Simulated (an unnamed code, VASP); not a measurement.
SiRu2 in VASP and in the unnamed code

```
Si Ru
1.0
     3.31070    0.00000    0.00000
    -1.65535    2.86715    0.00000
     0.00000    0.00000    5.19668
Si Ru
1 2
Direct
  0.66667 0.33333 0.50000
  0.33333 0.66667 0.20568
  0.33333 0.66667 0.79432
```

Alike in both runs: task single point; functional PBE; k mesh 6 × 6 × 4; occupations gaussian, width 0.1 eV; no spin polarisation.

|  | VASP | unnamed code |
| --- | --- | --- |
| version | VASP 6.6.1 | unnamed code |
| potentials or method | VASP PAW PBE potentials, release 64 (Si, Ru_sv), cutoff 560 eV | scalar-relativistic, plane waves, PAW |
| valence electrons in the cell | 36 | 36 |

The unnamed code gave:

```
gap on the k mesh at the Fermi level (eV)                     : none
pressure (GPa)                                                : 0.1
traceless stress, the component that is largest in VASP (GPa) : 28.60
rms of the force components (eV/Å)                            : 1.811
```

**Question.** Which values does VASP return?

**Answer.** gap on the k mesh at the Fermi level (eV): none; pressure (GPa): -0.1; traceless stress, the component that is largest in VASP (GPa): 28.64; rms of the force components (eV/Å): 1.816.

Atom by atom the forces differ by 0.005 eV/Å (rms over components). A gap of «none» marks a metal or a gap that the smearing closes.

The k mesh is coarse, so the values compare programs but aren't converged.

Cost of the runs:

- unnamed code: 1.3 s of wall time on 1 thread of an Intel Xeon Platinum 8488C (Sapphire Rapids), started by `dft run input.yaml --threads 1 --pin off --max-ram 2560MiB --backend cpu --events-out ev --progress --plain --runs-dir out`.

Each run was timed once on a shared host, so it is rough. A time includes anything else that the run computed. The unnamed code was a development build.
